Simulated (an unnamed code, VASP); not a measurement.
K2S: VASP beside the unnamed code

```
CELL_PARAMETERS angstrom
0.00000 3.80451 3.80451
3.80451 0.00000 3.80451
3.80451 3.80451 0.00000
ATOMIC_POSITIONS crystal
S 0.00000 0.00000 0.00000
K 0.25000 0.25000 0.25000
K 0.75000 0.75000 0.75000
```

Change from the starting cell: volume scaled by 1.06, PAW files.

Alike in both runs: task electric field gradients; functional PBE; k mesh 10 × 10 × 10; occupations fermi-dirac, width 0.03 eV; no spin polarisation.

```csv
,VASP,unnamed code
version,VASP 6.6.1,unnamed code
potentials or method,"VASP PAW PBE potentials, release 64 (S, K_sv)","PAW with the unnamed code's default frozen-core files, scalar-relativistic"
plane-wave cutoff (eV),400,420
valence electrons in the cell,24,24
```

|  | VASP | unnamed code | unnamed code less VASP |
| --- | --- | --- | --- |
| gap on the k mesh at the Fermi level (eV) | 2.18 | 2.18 | +0.002 |
| pressure (GPa) | -0.9 | -0.9 | -0.03 |

With one functional, cell and mesh, what is left measures potentials, basis and numerics.

How long it took:

- unnamed code: 19 s of wall time on 1 thread of an Intel Xeon at 2.5 GHz (Skylake/Cascade Lake), started by `dft run input.yaml --threads 1 --pin off --max-ram 4096MiB --backend cpu --events-out ev --progress --plain --runs-dir out`.

Each time is that of a single run on a shared host, so it is rough. A time includes anything else that the run computed. The unnamed code was a development build.
